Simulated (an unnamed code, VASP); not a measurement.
**ThAs in VASP and in the unnamed code**

File POSCAR:

```
ThAs
1.0
    0.0000000000      2.9770040000      2.9770040000
    2.9770040000      0.0000000000      2.9770040000
    2.9770040000      2.9770040000      0.0000000000
Th As
1 1
Direct
    0.0000000000      0.0000000000      0.0000000000
    0.5000000000      0.5000000000      0.5000000000
```

Contents of INCAR.step1:

```
SYSTEM = ThAs
  PREC = Accurate
  ENCUT = 800
  ISMEAR = -1
  SIGMA = 0.1
  LREAL = .FALSE.
  LASPH = .TRUE.
  NELM = 200
  NBANDS = 16
  GGA = PE
  ALGO = Normal
  EDIFF = 1E-5
  LWAVE = .TRUE.
  LCHARG = .FALSE.
  GGA_COMPAT = .FALSE.
  LMAXMIX = 6
```

Contents of INCAR.step2:

```
SYSTEM = ThAs
  PREC = Accurate
  ENCUT = 800
  EDIFF = 1E-6
  ISMEAR = -1
  SIGMA = 0.1
  LREAL = .FALSE.
  LASPH = .TRUE.
  NELM = 200
  ALGO = Normal
  ISIF = 2
  LWAVE = .FALSE.
  LCHARG = .TRUE.
  METAGGA = R2SCAN
  LMIXTAU = .TRUE.
  LELF = .TRUE.
  LVHAR = .TRUE.
  NBANDS = 16
  ISTART = 1
  GGA_COMPAT = .FALSE.
  LMAXMIX = 6
```

File KPOINTS:

```
regular mesh
0
G
  10 10 10
  0 0 0
```

Input for the unnamed code:

```yaml
crystal:
  lattice:
    - [0.0, 2.977004, 2.977004]
    - [2.977004, 0.0, 2.977004]
    - [2.977004, 2.977004, 0.0]
  atoms:
    - { symbol: Th, position: [0.0, 0.0, 0.0] }
    - { symbol: As, position: [0.5, 0.5, 0.5] }
  symmetry: { tolerance: 0.0003 }
kpoints:
  mp_grid: { grid: [10, 10, 10], shift: [0, 0, 0] }
  band_path:
    path:
      - [0.0, 0.0, 0.0]
      - [0.5, 0.0, 0.5]
      - [0.625, 0.25, 0.625]
      - [0.375, 0.375, 0.75]
      - [0.0, 0.0, 0.0]
      - [0.5, 0.5, 0.5]
      - [0.5, 0.25, 0.75]
      - [0.5, 0.0, 0.5]
    npoints: 8
magnetization:
  spin_polarized: false
scf:
  occupations: { method: fermi_dirac }
  lower_state_search: "off"
  max_iter: 200
hamiltonian:
  pseudopotentials: { kind: paw }
  xc: r2scan
basis:
  ecutwfc: 500
  fft_grid_basis: typed
output:
  forces: true
  stress: true
  eigenvalues: true
  bader: true
  populations: true
  elf: true
  write_potential: true
  volumetric_format: npy
  dos:
    e_range: [-12, 8]
    de: 0.05
    projected: { site_lists: { As: [As], Th: [Th] } }
checkpoint:
  read: saved_state
```

Alike in both runs: task single point; functional r2SCAN; k mesh 10 × 10 × 10; no spin polarisation.

```csv
,VASP,unnamed code
version,VASP 6.6.1,unnamed code
potentials or method,"VASP PAW PBE potentials, release 64 (Th, As)",PAW plane waves
plane-wave cutoff (eV),800,500
occupations,"fermi-dirac, width 0.1 eV",fermi-dirac
valence electrons in the cell,17,27
```

|  | VASP | unnamed code | unnamed code less VASP |
| --- | --- | --- | --- |
| pressure (GPa) | 3.4 | 3.3 | -0.05 |

VASP's potentials were made for PBE, not for r2SCAN. VASP's potentials hold 17 valence electrons a cell and the unnamed code's 27, so a difference there can come from the potentials and not from the codes.

Neither program's run includes spin-orbit coupling.
